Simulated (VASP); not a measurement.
# CsSnI3 (P4/mmm) in VASP: notebook, part 2 of 2

VASP 6.6.1.

### 3 Single point, PBE (strain -0.015 along x and y, +0.000 along z)

INCAR reads:

```
SYSTEM = CsSnI3
ALGO = Normal
EDIFF = 1E-6
ENCUT = 520
GGA = PE
ISIF = 2
ISMEAR = 0
LASPH = .TRUE.
LCHARG = .FALSE.
LREAL = .FALSE.
LWAVE = .FALSE.
NBANDS = 30
NELM = 100
PREC = Accurate
SIGMA = 0.03
```

KPOINTS reads:

```
k-points
0
G
  6 6 6
  0 0 0
```

POSCAR reads:

```
CsSnI3
1.0
    6.1126145000      0.0000000000      0.0000000000
    0.0000000000      6.1126145000      0.0000000000
    0.0000000000      0.0000000000      6.2057000000
Cs Sn I
1 1 3
Direct
    0.0000000000      0.0000000000      0.0000000000
    0.5000000000      0.5000000000      0.5000000000
    0.0000000000      0.5000000000      0.5000000000
    0.5000000000      0.0000000000      0.5000000000
    0.5000000000      0.5000000000      0.0000000000
```

Potentials or basis: VASP PAW PBE potentials, release 64 (Cs_sv, Sn_d, I).

Run with:

```console
$ cat potpaw_PBE.64/Cs_sv/POTCAR potpaw_PBE.64/Sn_d/POTCAR potpaw_PBE.64/I/POTCAR > POTCAR
$ mpirun -np 1 vasp_std > vasp.out
```

OUTCAR:

```text
SYSTEM = CsSnI3
   EDIFF = 1E-6
   ENCUT = 520
   GGA = PE
   ISIF = 2
   ISMEAR = 0
   LASPH = .TRUE.
   LREAL = .FALSE.
   NELM = 100
   PREC = Accurate

 ion  position               nearest neighbor table
   1  0.000  0.000  0.000-
   2  0.500  0.500  0.500-   3 3.06   4 3.06   4 3.06   3 3.06   5 3.10   5 3.10
   3  0.000  0.500  0.500-   2 3.06   2 3.06
   4  0.500  0.000  0.500-   2 3.06   2 3.06
   5  0.500  0.500  0.000-   2 3.10   2 3.10

  LATTYP: Found a simple tetragonal cell.
 ALAT       =     6.1126145000
 C/A-ratio  =     1.0152284264

  Lattice vectors:

 A1 = (   6.1126145000,   0.0000000000,   0.0000000000)
 A2 = (   0.0000000000,   6.1126145000,   0.0000000000)
 A3 = (   0.0000000000,   0.0000000000,   6.2057000000)

Analysis of symmetry for initial positions (statically):
=====================================================================
 Subroutine PRICEL returns:
 Original cell was already a primitive cell.

[... 173 lines left out ...]

  energy without entropy =      -13.96448635  energy(sigma->0) =      -13.96449266

 E-fermi :   3.3592     XC(G=0):  -7.6491

 val. band max:        3.3116298267   @ k =   0.5000   0.5000   0.5000
 cond. band min:       3.4068592042   @ k =   0.5000   0.5000   0.5000
 fundamental gap:      0.0952293775
 Fermi energy:         3.3592445175

 k-point     1 :       0.0000    0.0000    0.0000
  band No.  band energies     occupation
      1     -19.1789      2.00000
      2     -18.9412      2.00000
      3     -18.9411      2.00000
      4     -18.9178      2.00000
      5     -18.9178      2.00000
      6     -18.9145      2.00000
[... 781 lines left out ...]
     29       7.8558      0.00000
     30       8.2316      0.00000

 [... further k-points ...]

------------------------ aborting loop because EDIFF is reached ----------------------------------------

  FORCE on cell =-STRESS in cart. coord.  units (eV):
  Direction    XX          YY          ZZ          XY          YZ          ZX
  --------------------------------------------------------------------------------------
  -------------------------------------------------------------------------------------
  Total        2.1058443      2.1058443      1.2116848      0.0000000     -0.0000000      0.0000000
  in kB       14.5509735     14.5509735      8.3725055      0.0000000     -0.0000000      0.0000000
  external PRESSURE =      12.4914842 kB  Pullay stress =       0.0000000 kB

 VOLUME and BASIS-vectors are now :
 -----------------------------------------------------------------------------
  energy-cutoff  :      520.00
  volume of cell :      231.87
      direct lattice vectors                 reciprocal lattice vectors
     6.112614500  0.000000000  0.000000000     0.163596118  0.000000000  0.000000000
     0.000000000  6.112614500  0.000000000     0.000000000  0.163596118  0.000000000
     0.000000000  0.000000000  6.205700000     0.000000000  0.000000000  0.161142176

 POSITION                                       TOTAL-FORCE (eV/Angst)
 -----------------------------------------------------------------------------------
      0.00000      0.00000      0.00000         0.000000      0.000000      0.000000
      3.05631      3.05631      3.10285         0.000000      0.000000      0.000000
      0.00000      3.05631      3.10285         0.000000      0.000000      0.000000
      3.05631      0.00000      3.10285         0.000000      0.000000      0.000000
      3.05631      3.05631      0.00000         0.000000      0.000000      0.000000
 -----------------------------------------------------------------------------------
    total drift:                                0.000000     -0.000000     -0.000000

  FREE ENERGIE OF THE ION-ELECTRON SYSTEM (eV)
  ---------------------------------------------------
  free  energy   TOTEN  =       -13.9644989720 eV

  energy  without entropy=      -13.9644863507  energy(sigma->0) =      -13.96449266
```

Run time: 4.4 min. Hardware: 1 thread of Oxide Virtual Turin-like, shared host; peak memory 0.45 GiB.

Results:

```
Free energy            : -13.9645 eV
Pressure               : 1.2 GPa
Band gap on the k mesh : 0.10 eV
```

Caveat: the cell differs from its parent crystal (strain -0.015 along x and y, +0.000 along z); semilocal functionals underestimate gaps, and a narrow one can read as zero; spin-orbit coupling is left out, which moves the levels of the heavy elements. A k mesh can miss the band edges.

### 4 Single point, PBE (strain +0.000 along x and y, -0.015 along z)

INCAR reads:

```
SYSTEM = CsSnI3
ALGO = Normal
EDIFF = 1E-7
ENCUT = 520
GGA = PE
ISIF = 2
ISMEAR = 0
LASPH = .TRUE.
LCHARG = .TRUE.
LELF = .TRUE.
LREAL = .FALSE.
LVHAR = .TRUE.
LWAVE = .FALSE.
NBANDS = 30
NELM = 80
PREC = Accurate
SIGMA = 0.03
```

KPOINTS is that of step 3.

POSCAR: that of step 3 with these lines changed.

```diff
@@ -2,5 +2,5 @@
 1.0
-    6.1126145000      0.0000000000      0.0000000000
-    0.0000000000      6.1126145000      0.0000000000
-    0.0000000000      0.0000000000      6.2057000000
+    6.2057000000      0.0000000000      0.0000000000
+    0.0000000000      6.2057000000      0.0000000000
+    0.0000000000      0.0000000000      6.1126145000
 Cs Sn I
```

Run with:

```console
$ cat potpaw_PBE.64/Cs_sv/POTCAR potpaw_PBE.64/Sn_d/POTCAR potpaw_PBE.64/I/POTCAR > POTCAR
$ mpirun -np 1 vasp_std > vasp.out
```

Run time: 5 min. Hardware: 1 thread of Oxide Virtual Turin-like, shared host; peak memory 0.46 GiB.

Results (log left out):

- Free energy: -13.9888 eV
- Pressure: 0.9 GPa
- Band gap on the k mesh: 0.20 eV

Stress tensor (GPa, compression positive):
```
0.74 0.00 0.00
0.00 0.74 0.00
0.00 0.00 1.35
```

Levels at points of the mesh, in eV from the valence-band top:
```
           k point  band 19  band 20  band 21  band 22  band 23  band 24  band 25  band 26
(0.00, 0.00, 0.00)    -2.47    -2.32    -2.30    -2.30     2.07     2.95     2.99     3.27
(0.50, 0.00, 0.00)    -2.65    -2.44    -2.43    -1.69     1.01     3.62     3.81     4.07
(0.50, 0.50, 0.00)    -2.78    -2.66    -1.90    -0.89     0.70     0.70     4.09     4.14
(0.00, 0.00, 0.50)    -2.65    -2.44    -2.44    -1.57     1.04     3.69     3.82     4.06
(0.50, 0.00, 0.50)    -2.80    -2.66    -1.87    -0.78     0.65     0.74     3.85     4.10
(0.50, 0.50, 0.50)    -1.88    -1.85    -1.85     0.00     0.20     0.20     0.31     2.87
```

Caveat: the cell differs from its parent crystal (strain +0.000 along x and y, -0.015 along z); semilocal functionals underestimate gaps, and a narrow one can read as zero; spin-orbit coupling is left out, which moves the levels of the heavy elements. A k mesh can miss the band edges.

### 5 Summary

```tsv
cell	gap on the mesh (eV)	pressure (GPa)
a = 6.206, b = 6.206, c = 6.020 Å, 5 atoms	0.08	1.3
a = 6.113, b = 6.113, c = 6.206 Å, 5 atoms	0.10	1.2
a = 6.206, b = 6.206, c = 6.113 Å, 5 atoms	0.20	0.9
```

Alike in all rows: task single point; level PBE; potentials or basis VASP PAW PBE potentials, release 64 (Cs_sv, Sn_d, I); no spin polarisation; k mesh 6 × 6 × 6; cutoff (eV) 520; smearing gaussian 0.03 eV.

Caveats: semilocal functionals underestimate gaps, and a narrow one can read as zero; spin-orbit coupling is left out, which moves the levels of the heavy elements.

Absolute energies hang on the potentials; compare differences alone.
